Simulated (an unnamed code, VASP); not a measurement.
## CaS: VASP and the unnamed code over several settings

```xyz
2
Lattice="0.0000 2.8430 2.8430 2.8430 0.0000 2.8430 2.8430 2.8430 0.0000" Properties=species:S:1:pos:R:3 pbc="T T T"
Ca    0.0000    0.0000    0.0000
S     2.8430    2.8430    2.8430
```

Single points on this cell with VASP 6.6.1 and the unnamed code. Each row is one pair of runs. Alike in all rows: spin: off; k mesh: 8 × 8 × 8; the unnamed code's potentials, cutoff: unnamed-code PAW, 420 eV.

```csv
level,smearing,"VASP's potentials, cutoff","gap on the k mesh at the Fermi level (eV), VASP","gap on the k mesh at the Fermi level (eV), the unnamed code","least direct gap on the mesh (eV), VASP","least direct gap on the mesh (eV), the unnamed code","pressure (GPa), VASP","pressure (GPa), the unnamed code"
PBEsol,"fermi-dirac, width 0.05 eV","VASP PAW PBE potentials, release 64 (Ca_sv, S), 500 eV",2.22,2.23,3.05,3.05,-1.5,-1.6
RPBE,"gaussian, width 0.02 eV","VASP PAW PBE potentials, release 64 (Ca_sv, S), 500 eV",2.47,?,3.27,?,3.2,?
LDA,"gaussian, width 0.02 eV","VASP PAW LDA potentials, release 64 (Ca_sv, S), 500 eV",2.13,2.14,2.95,2.96,-3.6,-3.8
```

Q: Fill in what the unnamed code gave in row 2.

A: gap on the k mesh at the Fermi level (eV): 2.48; least direct gap on the mesh (eV): 3.28; pressure (GPa): 3.0.

Wall times: RPBE single point in the unnamed code, 0.95 s on one thread. Between them, the runs used one thread of various AMD EPYC and Intel Xeon processors. The hosts were shared, so the times are rough. The unnamed code was a development build.
